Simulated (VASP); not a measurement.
# Ti3Te3Mo2 (P4/mmm) in VASP: single point with PBE

Aim: the single point of Ti3Te3Mo2 with PBE.

Program: VASP 6.6.1. These are calculated values, not measurements. Logs are shortened: lines on timing, memory, paths and dates and some standing lists are left out, and cuts for length are marked.

### Step 1. The cell of the first run

Symmetry: P4/mmm, No. 123, tetragonal system. Conventional cell: a = 4.775 Å, b = 4.775 Å, c = 8.032 Å, α = 90.00°, β = 90.00°, γ = 90.00°. Ti (site symmetry 4/mmm) has 2 Ti at 2.50 Å and 4 Te at 3.38 Å within 3.4 Å. Ti (site symmetry 4mm) has 2 Ti at 2.50 to 3.04 Å and 4 Te at 2.83 Å and 4 Mo at 3.38 Å within 3.4 Å. Within 3.6 Å of Te (site symmetry mmm) lie 4 Mo at 2.74 Å and 4 Ti at 2.83 Å and 4 Te at 3.38 Å. Within 3.5 Å of Te (site symmetry 4/mmm) lie 2 Mo at 2.67 Å and 4 Ti at 3.38 Å. Within 3.5 Å of Mo (site symmetry 4mm) lie 5 Te at 2.67 to 2.74 Å and 1 Mo at 2.69 Å and 4 Ti at 3.38 Å.

The cell was generated, and may not be a known phase.

### Step 2. Single point, PBE

Input file INCAR:

```
PREC = Accurate
ENCUT = 500
EDIFF = 1E-6
ISMEAR = 0
SIGMA = 0.2
LREAL = F
LASPH = T
NELM = 120
ALGO = Normal
ISIF = 2
LWAVE = F
LCHARG = F
GGA = PE
NBANDS = 51
GGA_COMPAT = F
```

Input file KPOINTS:

```
regular mesh
0
Gamma
  3 3 3
```

Input file POSCAR:

```
Ti3Te3Mo2
1.0
    4.7754507406      0.0000000000      0.0000000000
    0.0000000000      4.7754507406      0.0000000000
    0.0000000000      0.0000000000      8.0324642468
Ti Te Mo
3 3 2
Direct
    0.5000000000      0.5000000000      0.0000000000
    0.5000000000      0.5000000000      0.6893199320
    0.5000000000      0.5000000000      0.3106800680
    0.0000000000      0.5000000000      0.5000000000
    0.5000000000      0.0000000000      0.5000000000
    0.0000000000      0.0000000000      0.0000000000
    0.0000000000      0.0000000000      0.3323395115
    0.0000000000      0.0000000000      0.6676604885
```

Potentials or basis: VASP PAW PBE potentials, release 64 (Ti_sv, Te, Mo_sv).

On the command line:

```bash
$ cat potpaw_PBE.64/Ti_sv/POTCAR potpaw_PBE.64/Te/POTCAR potpaw_PBE.64/Mo_sv/POTCAR > POTCAR
$ mpirun -np 1 vasp_std > vasp.out
```

OUTCAR:

```text
PREC = Accurate
   ENCUT = 500
   EDIFF = 1E-6
   ISMEAR = 0
   LREAL = F
   LASPH = T
   NELM = 120
   ISIF = 2
   GGA = PE

 ion  position               nearest neighbor table
   1  0.500  0.500  0.000-   2 2.50   3 2.50
   2  0.500  0.500  0.689-   1 2.50   4 2.83   5 2.83   5 2.83   4 2.83
   3  0.500  0.500  0.311-   1 2.50   4 2.83   5 2.83   5 2.83   4 2.83
   4  0.000  0.500  0.500-   7 2.74   8 2.74   7 2.74   8 2.74   2 2.83   3 2.83   2 2.83   3 2.83
                             5 3.38   5 3.38   5 3.38   5 3.38
   5  0.500  0.000  0.500-   7 2.74   8 2.74   7 2.74   8 2.74   2 2.83   3 2.83   2 2.83   3 2.83
                             4 3.38   4 3.38   4 3.38   4 3.38
   6  0.000  0.000  0.000-   7 2.67   8 2.67
   7  0.000  0.000  0.332-   6 2.67   8 2.69   4 2.74   5 2.74   4 2.74   5 2.74
   8  0.000  0.000  0.668-   6 2.67   7 2.69   4 2.74   5 2.74   4 2.74   5 2.74

  LATTYP: Found a simple tetragonal cell.
 ALAT       =     4.7754507406
 C/A-ratio  =     1.6820326882

  Lattice vectors:

 A1 = (   4.7754507406,   0.0000000000,   0.0000000000)
 A2 = (   0.0000000000,   4.7754507406,   0.0000000000)
 A3 = (   0.0000000000,   0.0000000000,   8.0324642468)

Analysis of symmetry for initial positions (statically):
=====================================================================
 Subroutine PRICEL returns:
 Original cell was already a primitive cell.

 Routine SETGRP: Setting up the symmetry group for a
 simple tetragonal supercell.

 Subroutine GETGRP returns: Found 16 space group operations
 (whereof 16 operations were pure point group operations)
 out of a pool of 16 trial point group operations.

The static configuration has the point symmetry D_4h.

Analysis of symmetry for dynamics (positions and initial velocities):
=====================================================================
 Subroutine PRICEL returns:
 Original cell was already a primitive cell.

 Routine SETGRP: Setting up the symmetry group for a
 simple tetragonal supercell.

 Subroutine GETGRP returns: Found 16 space group operations
 (whereof 16 operations were pure point group operations)
 out of a pool of 16 trial point group operations.

The dynamic configuration has the point symmetry D_4h.

 Subroutine INISYM returns: Found 16 space group operations
 (whereof 16 operations are pure point group operations),
 and found     1 'primitive' translations

----------------------------------------------------------------------------------------

                                     Primitive cell

[... 91 lines left out ...]
   POTIM  = 0.5000    time-step for ionic-motion
   TEBEG  =    0.0;   TEEND  =   0.0 temperature during run
   PSTRESS=    0.0 pullay stress
   NELECT =      82.0000    total number of electrons
   NUPDOWN=      -1.0000    fix difference up-down
   EMIN   =  10.00;   EMAX   =-10.00  energy-range for DOS
   EFERMI =   0.00;   METHOD = LEGACY
   ISMEAR =     0;   SIGMA  =   0.20  broadening in eV -4-tet -1-fermi 0-gaus
   EFERMI_NEDOS =   21; number of points for ismear=-14 and -15
   IALGO  =     38    algorithm
   IMIX   =      4    mixing-type and parameters
     AMIX     =   0.40;   BMIX     =  1.00
     AMIX_MAG =   1.60;   BMIX_MAG =  1.00
  volume/ion in A,a.u.               =      22.90       154.52
  Fermi-wavevector in a.u.,A,eV,Ry     =   1.252334  2.366569 21.338577  1.568341
  Thomas-Fermi vector in A             =   2.386239
   LORBIT       =      0    0 simple, 1 ext, 2 COOP (PROOUT), +10 PAW based schemes
   GGA     = PE    functional components
   LHFCALC =     F    Hartree Fock is set to
   AEXX    =    0.0000 exact exchange contribution
   IVDW    =     0    specifies the selected vdW correction
   LEPSILON=     F    determine dielectric tensor
   LRPA    =     F    only Hartree local field effects (RPA)
 non-spin polarized calculation
 Gauss-broadening in eV      SIGMA  =   0.20
  energy-cutoff  :      500.00
  volume of cell :      183.18
 maximum number of plane-waves:      4669
 NGX is ok and might be reduce to    36

 number of electron      82.0000002 magnetization

 Free energy of the ion-electron system (eV)
  ---------------------------------------------------
  ext. energy  EPLUGINS =         0.00000000
  ---------------------------------------------------
  free energy    TOTEN  =       -50.28316565 eV

  energy without entropy =      -50.11823577  energy(sigma->0) =      -50.20070071

 E-fermi :   8.2921     XC(G=0): -10.5528

 val. band max:        8.2765942107   @ k =   0.3333   0.3333   0.0000
 cond. band min:       8.5664621818   @ k =   0.3333   0.0000   0.0000
 fundamental gap:      0.2898679711
 Fermi energy:         8.2920736127

 k-point     1 :       0.0000    0.0000    0.0000
  band No.  band energies     occupation
      1     -52.5178      2.00000
      2     -52.4498      2.00000
      3     -48.9734      2.00000
      4     -48.6888      2.00000
      5     -48.6812      2.00000
      6     -26.9915      2.00000
[... 313 lines left out ...]
     50       9.6559      0.00000
     51       9.9646      0.00000

------------------------ aborting loop because EDIFF is reached ----------------------------------------

  FORCE on cell =-STRESS in cart. coord.  units (eV):
  Direction    XX          YY          ZZ          XY          YZ          ZX
  --------------------------------------------------------------------------------------
  -------------------------------------------------------------------------------------
  Total       -0.0384678     -0.0384678      0.5465321      0.0000000      0.0000000      0.0000000
  in kB       -0.3364572     -0.3364572      4.7802291      0.0000000      0.0000000      0.0000000
  external PRESSURE =       1.3691049 kB  Pullay stress =       0.0000000 kB

 VOLUME and BASIS-vectors are now :
 -----------------------------------------------------------------------------
  energy-cutoff  :      500.00
  volume of cell :      183.18
      direct lattice vectors                 reciprocal lattice vectors
     4.775450741  0.000000000  0.000000000     0.209404317  0.000000000  0.000000000
     0.000000000  4.775450741  0.000000000     0.000000000  0.209404317  0.000000000
     0.000000000  0.000000000  8.032464247     0.000000000  0.000000000  0.124494796

 POSITION                                       TOTAL-FORCE (eV/Angst)
 -----------------------------------------------------------------------------------
      2.38773      2.38773      0.00000         0.000000      0.000000     -0.000000
      2.38773      2.38773      5.53694         0.000000     -0.000000     -0.022176
      2.38773      2.38773      2.49553         0.000000      0.000000      0.022176
      0.00000      2.38773      4.01623         0.000000      0.000000     -0.000000
      2.38773      0.00000      4.01623         0.000000      0.000000     -0.000000
      0.00000      0.00000      0.00000         0.000000      0.000000     -0.000000
      0.00000      0.00000      2.66951        -0.000000      0.000000     -0.021523
      0.00000      0.00000      5.36296         0.000000      0.000000      0.021523
 -----------------------------------------------------------------------------------
    total drift:                                0.000000      0.000000      0.000000

  FREE ENERGIE OF THE ION-ELECTRON SYSTEM (eV)
  ---------------------------------------------------
  free  energy   TOTEN  =       -50.2831656516 eV

  energy  without entropy=      -50.1182357681  energy(sigma->0) =      -50.20070071
```

OSZICAR:

```text
N       E                     dE             d eps       ncg     rms          rms(c)
DAV:   1     0.106416952083E+04    0.10642E+04   -0.40272E+04   612   0.161E+03
DAV:   2     0.643754395542E+02   -0.99979E+03   -0.97843E+03   615   0.515E+02
DAV:   3    -0.421393682198E+02   -0.10651E+03   -0.10173E+03   938   0.153E+02
DAV:   4    -0.539281383845E+02   -0.11789E+02   -0.11392E+02   960   0.422E+01
DAV:   5    -0.547345239358E+02   -0.80639E+00   -0.79916E+00   888   0.950E+00    0.237E+01
DAV:   6    -0.661852576590E+02   -0.11451E+02   -0.11463E+02   949   0.373E+01    0.374E+01
DAV:   7    -0.512951592798E+02    0.14890E+02   -0.10109E+02   898   0.394E+01    0.126E+01
DAV:   8    -0.517928421848E+02   -0.49768E+00   -0.29299E+01   941   0.190E+01    0.101E+01
DAV:   9    -0.505701064440E+02    0.12227E+01   -0.78374E+00   909   0.110E+01    0.437E+00
DAV:  10    -0.503211808425E+02    0.24893E+00   -0.11152E+00   904   0.453E+00    0.201E+00
DAV:  11    -0.502847915089E+02    0.36389E-01   -0.23906E-01   864   0.254E+00    0.952E-01
DAV:  12    -0.502845091779E+02    0.28233E-03   -0.56138E-02   808   0.124E+00    0.643E-01
DAV:  13    -0.502837067559E+02    0.80242E-03   -0.11614E-02   880   0.491E-01    0.354E-01
DAV:  14    -0.502832271961E+02    0.47956E-03   -0.51419E-03   848   0.298E-01    0.108E-01
DAV:  15    -0.502831868973E+02    0.40299E-04   -0.50187E-04   808   0.123E-01    0.612E-02
DAV:  16    -0.502831822188E+02    0.46785E-05   -0.46959E-05   888   0.334E-02    0.382E-02
DAV:  17    -0.502831664742E+02    0.15745E-04   -0.44887E-05   840   0.322E-02    0.109E-02
DAV:  18    -0.502831656516E+02    0.82262E-06   -0.51235E-06   792   0.982E-03
   1 F= -.50283166E+02 E0= -.50200701E+02  d E =-.164930E+00
```

Run time: 92 s. Hardware: 1 thread of Intel Xeon 8481C, shared host; peak memory 0.28 GiB.

Results:

- Free energy: -50.2832 eV
- Pressure: 0.1 GPa
- Largest force: 0.022 eV/Å
- Band gap on the k mesh: zero (bands 41 and 42 overlap by 0.44 eV)

Forces on the atoms (eV/Å):
```
Ti   0.000  0.000  0.000
Ti   0.000  0.000 -0.022
Ti   0.000  0.000  0.022
Te   0.000  0.000  0.000
Te   0.000  0.000  0.000
Te   0.000  0.000  0.000
Mo   0.000  0.000 -0.022
Mo   0.000  0.000  0.022
```

Stress tensor (GPa, compression positive):
```
-0.03  0.00  0.00
 0.00 -0.03  0.00
 0.00  0.00  0.48
```

Caveat: the k points lie up to 0.44 Å⁻¹ apart; spin-orbit coupling is left out, which moves the levels of the heavy elements.

The gap in the log of VASP goes by the Fermi energy; the results here count the filled bands.